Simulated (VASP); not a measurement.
# Tl (P6_3/mmc) in VASP: notebook, part 2 of 2

VASP 6.6.1. The steps go on from the part before.

### Step 4. Relaxation of cell and atoms, PBE, target pressure 5 GPa, at which the enthalpy is minimised

File INCAR:

```
PREC = Accurate ; ENCUT = 600
EDIFF = 1E-7 ; ISMEAR = -1
SIGMA = 0.1 ; LREAL = False
LASPH = True ; NELM = 100
ALGO = Normal ; ISIF = 3
LWAVE = False ; LCHARG = False
GGA = PE ; IBRION = 2
NSW = 80 ; EDIFFG = -0.02
PSTRESS = 50.0
```

File KPOINTS:

```
Automatic mesh
0
Gamma
  7 7 4
```

File POSCAR:

```
Tl
1.0
    3.4300000000      0.0000000000      0.0000000000
   -1.7150000000      2.9704671350      0.0000000000
    0.0000000000      0.0000000000      5.6011900000
Tl
2
Direct
    0.3333333333      0.6666666667      0.2500000000
    0.6666666667      0.3333333333      0.7500000000
```

Potentials or basis: VASP PAW PBE potentials, release 64 (Tl_d).

Command:

```
> cat potpaw_PBE.64/Tl_d/POTCAR > POTCAR
> mpirun -np 1 vasp_std > vasp.out
```

OUTCAR:

```text
PREC = Accurate
   ENCUT = 600
   EDIFF = 1E-7
   ISMEAR = -1
   LREAL = False
   LASPH = True
   NELM = 100
   ISIF = 3
   GGA = PE
   IBRION = 2
   NSW = 80
   EDIFFG = -0.02
   PSTRESS = 50.0

 ion  position               nearest neighbor table
   1  0.333  0.667  0.250-   2 3.43   2 3.43   2 3.43   2 3.43   2 3.43   2 3.43
   2  0.667  0.333  0.750-   1 3.43   1 3.43   1 3.43   1 3.43   1 3.43   1 3.43

  LATTYP: Found a hexagonal cell.
 ALAT       =     3.4300000000
 C/A-ratio  =     1.6330000000

  Lattice vectors:

 A1 = (   3.4300000000,   0.0000000000,   0.0000000000)
 A2 = (  -1.7150000000,   2.9704671350,   0.0000000000)
 A3 = (   0.0000000000,   0.0000000000,   5.6011900000)

Analysis of symmetry for initial positions (statically):
=====================================================================
 Subroutine PRICEL returns:
 Original cell was already a primitive cell.

 Routine SETGRP: Setting up the symmetry group for a
 hexagonal supercell.

 Subroutine GETGRP returns: Found 24 space group operations
 (whereof 12 operations were pure point group operations)
 out of a pool of 24 trial point group operations.

The static configuration has the point symmetry D_3d.
 The point group associated with its full space group is D_6h.

Analysis of symmetry for dynamics (positions and initial velocities):
=====================================================================
 Subroutine PRICEL returns:
 Original cell was already a primitive cell.

 Routine SETGRP: Setting up the symmetry group for a
 hexagonal supercell.

 Subroutine GETGRP returns: Found 24 space group operations
 (whereof 12 operations were pure point group operations)
 out of a pool of 24 trial point group operations.

The dynamic configuration has the point symmetry D_3d.
 The point group associated with its full space group is D_6h.

 Subroutine INISYM returns: Found 24 space group operations
 (whereof 12 operations are pure point group operations),
 and found     1 'primitive' translations

----------------------------------------------------------------------------------------

                                     Primitive cell

  volume of cell :      57.0689

  direct lattice vectors                    reciprocal lattice vectors
     3.430000000  0.000000000  0.000000000     0.291545190  0.168323694  0.000000000
    -1.715000000  2.970467135  0.000000000     0.000000000  0.336647387  0.000000000
     0.000000000  0.000000000  5.601190000     0.000000000  0.000000000  0.178533490

  length of vectors
     3.430000000  3.430000000  5.601190000     0.336647387  0.336647387  0.178533490

  position of ions in fractional coordinates (direct lattice)
     0.333333333  0.666666667  0.250000000
     0.666666667  0.333333333  0.750000000

  ion indices of the primitive-cell ions
   primitive index   ion index
                 1           1
                 2           2

----------------------------------------------------------------------------------------

 KPOINTS: Automatic mesh

Automatic generation of k-mesh.
 Grid dimensions read from file:
 generate k-points for:    7    7    4

 Generating k-lattice:

  Cartesian coordinates                     Fractional coordinates (reciprocal lattice)
     0.041649313  0.024046242  0.000000000     0.142857143  0.000000000  0.000000000
     0.000000000  0.048092484  0.000000000     0.000000000  0.142857143  0.000000000
     0.000000000  0.000000000  0.044633373     0.000000000  0.000000000  0.250000000

  Length of vectors
     0.048092484  0.048092484  0.044633373

  Shift w.r.t. Gamma in fractional coordinates (k-lattice)
     0.000000000  0.000000000  0.000000000

 Subroutine IBZKPT returns following result:
 ===========================================

 Found     24 irreducible k-points:

 Following reciprocal coordinates:
            Coordinates               Weight
  0.000000  0.000000  0.000000      1.000000
  0.142857 -0.000000  0.000000      6.000000
  0.285714  0.000000  0.000000      6.000000
  0.428571 -0.000000  0.000000      6.000000
  0.142857  0.142857  0.000000      6.000000
  0.285714  0.142857  0.000000     12.000000
[... 16 lines left out ...]
  0.428571  0.142857  0.500000      6.000000
  0.285714  0.285714  0.500000      6.000000
   k-points           NKPTS =     24   k-points in BZ     NKDIM =     24   number of bands    NBANDS=     17
   number of dos      NEDOS =    301   number of ions     NIONS =      2
   total plane-waves  NPLWV =  37632
   dimension x,y,z NGX =    28 NGY =   28 NGZ =   48
   dimension x,y,z NGXF=    56 NGYF=   56 NGZF=   96
   ions per type =               2
   NGX,Y,Z   is equivalent  to a cutoff of  13.57, 13.57, 14.25 a.u.
   NGXF,Y,Z  is equivalent  to a cutoff of  27.14, 27.14, 28.49 a.u.
 SYSTEM =  unknown system
   PREC   = accura    normal or accurate (medium, high low for compatibility)
   ISTART =      0    job   : 0-new  1-cont  2-samecut
   ICHARG =      2    charge: 1-file 2-atom 10-const
   ISPIN  =      1    spin polarized calculation?
   LNONCOLLINEAR =      F non collinear calculations
   LSORBIT =      F    spin-orbit coupling
   LASPH  =      T    aspherical Exc in radial PAW
   ENCUT  =  600.0 eV  44.10 Ry    6.64 a.u.   6.85  6.85 11.19*2*pi/ulx,y,z
   NELM   =    100;   NELMIN=  2; NELMDL= -5     # of ELM steps
   EDIFF  = 0.1E-06   stopping-criterion for ELM
   LREAL  =      F    real-space projection
   EDIFFG = -.2E-01   stopping-criterion for IOM
   NSW    =     80    number of steps for IOM
   IBRION =      2    ionic relax: 0-MD 1-quasi-New 2-CG
   NFREE  =      1    steps in history (QN), initial steepest desc. (CG)
   ISIF   =      3    stress and relaxation
   ISYM   =      2    0-nonsym 1-usesym 2-fastsym
   POTIM  = 0.5000    time-step for ionic-motion
   TEBEG  =    0.0;   TEEND  =   0.0 temperature during run
   PSTRESS=   50.0 pullay stress
   NELECT =      26.0000    total number of electrons
   NUPDOWN=      -1.0000    fix difference up-down
   EMIN   =  10.00;   EMAX   =-10.00  energy-range for DOS
   EFERMI =   0.00;   METHOD = LEGACY
   ISMEAR =    -1;   SIGMA  =   0.10  broadening in eV -4-tet -1-fermi 0-gaus
   EFERMI_NEDOS =   21; number of points for ismear=-14 and -15
   IALGO  =     38    algorithm
   IMIX   =      4    mixing-type and parameters
     AMIX     =   0.40;   BMIX     =  1.00
     AMIX_MAG =   1.60;   BMIX_MAG =  1.00
  volume/ion in A,a.u.               =      28.53       192.56
  Fermi-wavevector in a.u.,A,eV,Ry     =   1.259697  2.380483 21.590234  1.586837
  Thomas-Fermi vector in A             =   2.393244
   LORBIT       =      0    0 simple, 1 ext, 2 COOP (PROOUT), +10 PAW based schemes
   GGA     = PE    functional components
   LHFCALC =     F    Hartree Fock is set to
   AEXX    =    0.0000 exact exchange contribution
   IVDW    =     0    specifies the selected vdW correction
   LEPSILON=     F    determine dielectric tensor
   LRPA    =     F    only Hartree local field effects (RPA)
 conjugate gradient relaxation of ions
 non-spin polarized calculation
  energy-cutoff  :      600.00
  volume of cell :       57.07
 maximum number of plane-waves:      1919
 NGX is ok and might be reduce to    28

--------------------------------------- Ionic step        1  -------------------------------------------

 number of electron      25.9999999 magnetization

 Free energy of the ion-electron system (eV)
  ---------------------------------------------------
  ext. energy  EPLUGINS =         0.00000000
  ---------------------------------------------------
  free energy    TOTEN  =        -4.35596565 eV

  energy without entropy =       -4.31524528  energy(sigma->0) =       -4.33560547

------------------------ aborting loop because EDIFF is reached ----------------------------------------

  FORCE on cell =-STRESS in cart. coord.  units (eV):
  Direction    XX          YY          ZZ          XY          YZ          ZX
  --------------------------------------------------------------------------------------
  -------------------------------------------------------------------------------------
  Total        1.1742239      1.1742239      1.2082424      0.0000000      0.0000000      0.0000000
  in kB       32.9657006     32.9657006     33.9207524      0.0000000      0.0000000      0.0000000
  external PRESSURE =     -16.7159488 kB  Pullay stress =      50.0000000 kB
[... 99 lines left out ...]
  enthalpy is  TOTEN    =        -2.5858883576 eV   P V=        1.7179054254

--------------------------------------- Ionic step        4  -------------------------------------------

 number of electron      26.0000000 magnetization

 Free energy of the ion-electron system (eV)
  ---------------------------------------------------
  ext. energy  EPLUGINS =         0.00000000
  ---------------------------------------------------
  free energy    TOTEN  =        -4.30503683 eV

  energy without entropy =       -4.26654359  energy(sigma->0) =       -4.28579021

 E-fermi :   6.9915     XC(G=0): -10.3818

 val. band max:        6.7140296272   @ k =   0.2857   0.1429   0.0000
 cond. band min:       7.0003226187   @ k =   0.4286  -0.0000   0.2500
 fundamental gap:      0.2862929915
 Fermi energy:         6.9915141934

 k-point     1 :       0.0000    0.0000    0.0000
  band No.  band energies     occupation
      1      -4.9334      2.00000
      2      -4.6960      2.00000
      3      -4.6335      2.00000
      4      -4.6335      2.00000
      5      -4.5785      2.00000
      6      -4.5785      2.00000
[... 9 lines left out ...]
     16      17.5036      0.00000
     17      17.5940      0.00000
[... 487 lines left out ...]
  FREE ENERGIE OF THE ION-ELECTRON SYSTEM (eV)
  ---------------------------------------------------
  free  energy   TOTEN  =        -4.3050368261 eV

  energy  without entropy=       -4.2665435906  energy(sigma->0) =       -4.28579021

  enthalpy is  TOTEN    =        -2.5858847691 eV   P V=        1.7191520570

 reached required accuracy - stopping structural energy minimisation
```

OSZICAR:

```text
N       E                     dE             d eps       ncg     rms          rms(c)
DAV:   1     0.135303216439E+03    0.13530E+03   -0.15752E+04   816   0.163E+03
DAV:   2    -0.194630164809E+01   -0.13725E+03   -0.13565E+03   852   0.312E+02
DAV:   3    -0.439414454548E+01   -0.24478E+01   -0.23923E+01   974   0.360E+01
[... 30 lines left out ...]
DAV:   1    -0.430519379404E+01   -0.13999E-02   -0.29093E-03   819   0.499E-01    0.708E-02
DAV:   2    -0.430505827322E+01    0.13552E-03   -0.29291E-04   820   0.149E-01    0.234E-02
DAV:   3    -0.430503933293E+01    0.18940E-04   -0.64159E-05   852   0.716E-02    0.178E-02
DAV:   4    -0.430503678265E+01    0.25503E-05   -0.31094E-06   838   0.106E-02    0.236E-03
DAV:   5    -0.430503682607E+01   -0.43418E-07   -0.97818E-07   855   0.867E-03
   4 F= -.25858848E+01 E0= -.25666382E+01  d E =-.108973E-01
```

Wall time 39 s (1 thread of Intel Xeon 8481C, shared host); peak memory 0.2 GiB.

Results:

```
Free energy                                                : -4.3050 eV
Relaxed volume                                             : 27.54 Å³/atom
Relaxed cell                                               : a = 3.389 Å, b = 3.389 Å, c = 5.538 Å, α = 90.00°, β = 90.00°, γ = 120.00°
Space group after relaxing (to 0.1 Å)                      : P6_3/mmc (No. 194)
Energy change on relaxing (the run minimises the enthalpy) : +25.5 meV/atom
Ionic steps                                                : 4
Pressure after relaxing                                    : 5.0 GPa
Band gap on the k mesh                                     : zero (bands 13 and 14 overlap by 5.39 eV)
```

Stress tensor (GPa, compression positive):
```
4.91 0.00 0.00
0.00 4.91 0.00
0.00 0.00 5.07
```

Step by step:
| step | energy change (eV) | largest force (eV/Å) | pressure (GPa) | volume (Å³) |
| --- | --- | --- | --- | --- |
| 1 | 0.0000 | 0.0000 | 3.33 | 57.07 |
| 2 | 0.0652 | 0.0000 | 5.38 | 54.65 |
| 3 | 0.0522 | 0.0000 | 5.01 | 55.05 |
| 4 | 0.0509 | 0.0000 | 4.96 | 55.09 |

Final structure:
```
Tl
1.0
     3.38908    0.00000    0.00000
    -1.69454    2.93503    0.00000
     0.00000    0.00000    5.53811
Tl
2
Direct
  0.33333 0.66667 0.25000
  0.66667 0.33333 0.75000
```

Levels at points of the mesh, in eV from the Fermi level:
| k point | band 10 | band 11 | band 12 | band 13 | band 14 | band 15 | band 16 | band 17 |
| --- | --- | --- | --- | --- | --- | --- | --- | --- |
| (0.00, 0.00, 0.00) | -11.14 | -10.32 | -5.33 | -3.09 | 8.50 | 8.50 | 10.51 | 10.60 |
| (0.00, 0.00, 0.50) | -11.26 | -8.87 | -8.87 | 3.14 | 3.14 | 9.47 | 9.47 | 9.47 |

Caveat: the cell is relaxed towards a set pressure, so the run minimises the enthalpy, not the energy; spin-orbit coupling is left out, which moves the levels of the heavy elements.

### Step 5. Summary

| cell | gap on the mesh (eV) | pressure (GPa) |
| --- | --- | --- |
| relaxed to 20 GPa | none | 20.0 |
| relaxed to 10 GPa | none | 10.0 |
| relaxed to 5 GPa | none | 5.0 |

Alike in all rows: task relaxation of cell and atoms; level PBE; potentials or basis VASP PAW PBE potentials, release 64 (Tl_d); no spin polarisation; k mesh 7 × 7 × 4; cutoff (eV) 600; smearing fermi-dirac 0.1 eV.

Caveats: the cell is relaxed towards a set pressure, so the run minimises the enthalpy, not the energy; spin-orbit coupling is left out, which moves the levels of the heavy elements; the volume moved by over 15 % at a fixed basis, so the end points are rough (at least some runs).

Absolute energies hang on the potentials; compare differences alone.

The gap in the log of VASP goes by the Fermi energy; the results here count the filled bands.